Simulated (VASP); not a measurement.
Write the native input for VASP 6.6.1 that does the following.

- Task: single point
- Functional: PBE
- Potentials or basis: VASP PAW PBE potentials, release 64 (La, O)
- Cutoff: 520 eV
- k mesh: 12 × 12 × 2
- Occupations: gaussian, width 0.1 eV
- Spin: no spin polarisation
- Dipole correction: no
- Further INCAR settings: ALGO = Normal; EDIFF = 1e-06; NBANDS = 52

The structure of La2O lies in POSCAR:

```
La2O
1.0
    3.8257974126      0.0000000000      0.0000000000
   -1.9128987063      3.3132377490      0.0000000000
    0.0000000000      0.0000000000     19.1060759904
La O
6 3
Direct
    0.3333333333      0.6666666667      0.0787046066
    0.6666666667      0.3333333333      0.2513275164
    0.6666666667      0.3333333333      0.9212953934
    0.3333333333      0.6666666667      0.7486724836
    0.3333333333      0.6666666667      0.4246012219
    0.6666666667      0.3333333333      0.5753987781
    0.6666666667      0.3333333333      0.1298835787
    0.3333333333      0.6666666667      0.8701164213
    0.0000000000      0.0000000000      0.0000000000
```

The input as run:

INCAR

```
  PREC = Accurate
  ENCUT = 520
  EDIFF = 1E-6
  ISMEAR = 0
  SIGMA = 0.1
  LREAL = False
  LASPH = True
  NELM = 100
  ALGO = Normal
  ISIF = 2
  LWAVE = False
  LCHARG = False
  GGA = PE
  NBANDS = 52
```

KPOINTS

```
regular mesh
0
Gamma
  12 12 2
```

Potentials or basis: VASP PAW PBE potentials, release 64 (La, O).

Launch:

```console
$ cat potpaw_PBE.64/La/POTCAR potpaw_PBE.64/O/POTCAR > POTCAR
$ mpirun -np 1 vasp_std > vasp.out
```

It gave:

* Pressure: -0.1 GPa
* Largest force: 0.012 eV/Å
* Band gap on the k mesh: zero (bands 42 and 43 overlap by 1.00 eV)

Caveat: spin-orbit coupling is left out, which moves the levels of the heavy elements.

Wall time 8.5 min on 1 thread of Intel(R) Xeon(R) 6975P-C (Granite Rapids), on a shared host, peak memory 0.55 GiB.
